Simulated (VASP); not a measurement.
# Ca2Ta (Fd-3m) in VASP: notebook, part 3 of 3

VASP 6.6.1.

**5. Relaxation of cell and atoms, PBE**

Input file INCAR:

```
  PREC = Accurate
  ENCUT = 600
  EDIFF = 1E-7
  ISMEAR = 0
  SIGMA = 0.1
  LREAL = F
  LASPH = T
  NELM = 100
  ALGO = Fast
  ISIF = 3
  LWAVE = F
  LCHARG = F
  GGA = PE
  IBRION = 2
  NSW = 90
  EDIFFG = -0.04
```

Input file KPOINTS:

```
Automatic mesh
0
Gamma
  4 4 4
```

Input file POSCAR:

```
Ca2Ta
1.0
    0.0000000000      4.1935053131      4.1935053131
    4.1935053131      0.0000000000      4.1935053131
    4.1935053131      4.1935053131      0.0000000000
Ca Ta
4 2
Direct
    0.6250000000      0.6250000000      0.6250000000
    0.1250000000      0.6250000000      0.6250000000
    0.6250000000      0.6250000000      0.1250000000
    0.6250000000      0.1250000000      0.6250000000
    0.0000000000      0.0000000000      0.0000000000
    0.2500000000      0.2500000000      0.2500000000
```

Launch:

```sh
cat potpaw_PBE.64/Ca_sv/POTCAR potpaw_PBE.64/Ta_pv/POTCAR > POTCAR
mpirun -np 1 vasp_std > vasp.out
```

Wall time 3.7 min (1 thread of Intel Xeon 6975P-C (Granite Rapids), shared host); peak memory 0.36 GiB.

It converged, with:

* Free energy: -22.7483 eV
* Relaxed volume: 27.50 Å³/atom
* Relaxed cell: a = 6.157 Å, b = 6.157 Å, c = 6.157 Å, α = 60.00°, β = 60.00°, γ = 60.00°
* Space group after relaxing (to 0.1 Å): Fd-3m (No. 227)
* Energy gained by relaxing: 40.5 meV/atom
* Ionic steps: 3
* Pressure after relaxing: 0.0 GPa
* Band gap on the k mesh: zero (bands 31 and 32 overlap by 0.36 eV)

The path:
```csv
step,energy change (eV),largest force (eV/Å),pressure (GPa),volume (Å³)
1,0.0000,0.0000,4.83,147.49
2,-0.2423,0.0000,0.24,163.87
3,-0.2432,0.0000,-0.01,165.01
```

Final structure:
```
Ca Ta
1.0
     0.00000    4.35338    4.35338
     4.35338    0.00000    4.35338
     4.35338    4.35338    0.00000
Ca Ta
4 2
Direct
  0.62500 0.62500 0.62500
  0.12500 0.62500 0.62500
  0.62500 0.62500 0.12500
  0.62500 0.12500 0.62500
  0.00000 0.00000 0.00000
  0.25000 0.25000 0.25000
```

Levels at points of the mesh, in eV from the Fermi level:
```
           k point  band 26  band 27  band 28  band 29  band 30  band 31  band 32  band 33  band 34  band 35
(0.00, 0.00, 0.00)    -1.00    -1.00    -0.43    -0.43    -0.08    -0.08    -0.08    -0.03    -0.03    -0.03
(0.50, 0.00, 0.00)    -1.09    -1.09    -0.33    -0.33     0.02     0.14     0.14     0.24     0.24     0.64
(0.50, 0.50, 0.00)    -1.76    -0.47    -0.47    -0.35    -0.35     0.11     0.11     0.12     0.12     0.27
```

Caveat: spin-orbit coupling is left out, which moves the levels of the heavy elements.

**6. Relaxation of cell and atoms, PBE**

This run uses another cell than the first one, of 27.42 Å³/atom.

Input file INCAR:

```
PREC = Accurate
ENCUT = 600
EDIFF = 1E-6
ISMEAR = 0
SIGMA = 0.1
LREAL = F
LASPH = T
NELM = 60
ALGO = Fast
ISIF = 3
LWAVE = F
LCHARG = F
GGA = PE
IBRION = 2
NSW = 100
EDIFFG = -0.01
```

Input file KPOINTS:

```
regular mesh
0
Gamma
  8 8 8
```

Input file POSCAR:

```
Ca2Ta
1.0
    0.0000000000      4.3490687698      4.3490687698
    4.3490687698      0.0000000000      4.3490687698
    4.3490687698      4.3490687698      0.0000000000
Ca Ta
4 2
Direct
    0.1250000000      0.1250000000      0.1250000000
    0.6250000000      0.1250000000      0.1250000000
    0.1250000000      0.1250000000      0.6250000000
    0.1250000000      0.6250000000      0.1250000000
    0.5000000000      0.5000000000      0.5000000000
    0.7500000000      0.7500000000      0.7500000000
```

Potentials or basis: VASP PAW PBE potentials, release 64 (Ca_sv, Ta_pv).

Launch:

```sh
cat potpaw_PBE.64/Ca_sv/POTCAR potpaw_PBE.64/Ta_pv/POTCAR > POTCAR
mpirun -np 1 vasp_std > vasp.out
```

Run time: 4 min. Hardware: 1 thread of Intel Xeon 6975P-C (Granite Rapids), shared host; peak memory 0.46 GiB.

The run converged. Its results:

```yaml
Free_energy: -22.7671 eV
Pressure_after_relaxing: 0.0 GPa
Band_gap_on_the_k_mesh: zero (bands 31 and 32 overlap by 0.36 eV)
```

Final structure:
```cif
data_structure
_symmetry_space_group_name_H-M 'P 1'
_symmetry_Int_Tables_number 1
_cell_length_a 6.1505
_cell_length_b 6.1505
_cell_length_c 6.1505
_cell_angle_alpha 60.000
_cell_angle_beta 60.000
_cell_angle_gamma 60.000
_cell_volume 164.52
loop_
_atom_site_label
_atom_site_type_symbol
_atom_site_fract_x
_atom_site_fract_y
_atom_site_fract_z
_atom_site_occupancy
Ca1 Ca 0.12500 0.12500 0.12500 1
Ca2 Ca 0.62500 0.12500 0.12500 1
Ca3 Ca 0.12500 0.12500 0.62500 1
Ca4 Ca 0.12500 0.62500 0.12500 1
Ta1 Ta 0.50000 0.50000 0.50000 1
Ta2 Ta 0.75000 0.75000 0.75000 1
```

Levels at points of the mesh, in eV from the Fermi level:
| k point | band 27 | band 28 | band 29 | band 30 | band 31 | band 32 | band 33 | band 34 | band 35 | band 36 |
| --- | --- | --- | --- | --- | --- | --- | --- | --- | --- | --- |
| (0.00, 0.00, 0.00) | -0.98 | -0.41 | -0.41 | -0.06 | -0.06 | -0.06 | -0.02 | -0.02 | -0.02 | 1.09 |
| (0.50, 0.00, 0.00) | -1.07 | -0.31 | -0.31 | 0.03 | 0.16 | 0.16 | 0.27 | 0.27 | 0.72 | 1.29 |
| (0.50, 0.50, 0.00) | -0.45 | -0.45 | -0.33 | -0.33 | 0.13 | 0.13 | 0.14 | 0.14 | 0.30 | 0.30 |

Caveat: the relaxation stopped at its first step, so nothing moved; spin-orbit coupling is left out, which moves the levels of the heavy elements.

**7. Summary**

| task | cell | k mesh | cutoff (eV) | gap on the mesh (eV) | pressure (GPa) |
| --- | --- | --- | --- | --- | --- |
| single point | a = 5.931 Å, angles 60.0°, 6 atoms | 4 × 4 × 4 | 520 | none | 4.8 |
| single point | a = 6.151 Å, angles 60.0°, 6 atoms | 4 × 4 × 4 | 520 | none | 0.0 |
| single point | a = 6.151 Å, angles 60.0°, 6 atoms | 8 × 8 × 8 | 520 | none | 0.0 |
| relaxation of cell and atoms | relaxed from a = 5.931 Å, angles 60.0°, 6 atoms | 4 × 4 × 4 | 600 | none | 0.0 |
| relaxation of cell and atoms | relaxed from a = 6.151 Å, angles 60.0°, 6 atoms | 8 × 8 × 8 | 600 | none | 0.0 |

Alike in all rows: level PBE; potentials or basis VASP PAW PBE potentials, release 64 (Ca_sv, Ta_pv); no spin polarisation; smearing gaussian 0.1 eV.

Caveats: spin-orbit coupling is left out, which moves the levels of the heavy elements; the cell stands under pressure (at least some runs); the relaxation stopped at its first step, so nothing moved (at least some runs).

Total energies depend on the potentials used, so only differences within one code and one set of settings carry meaning.
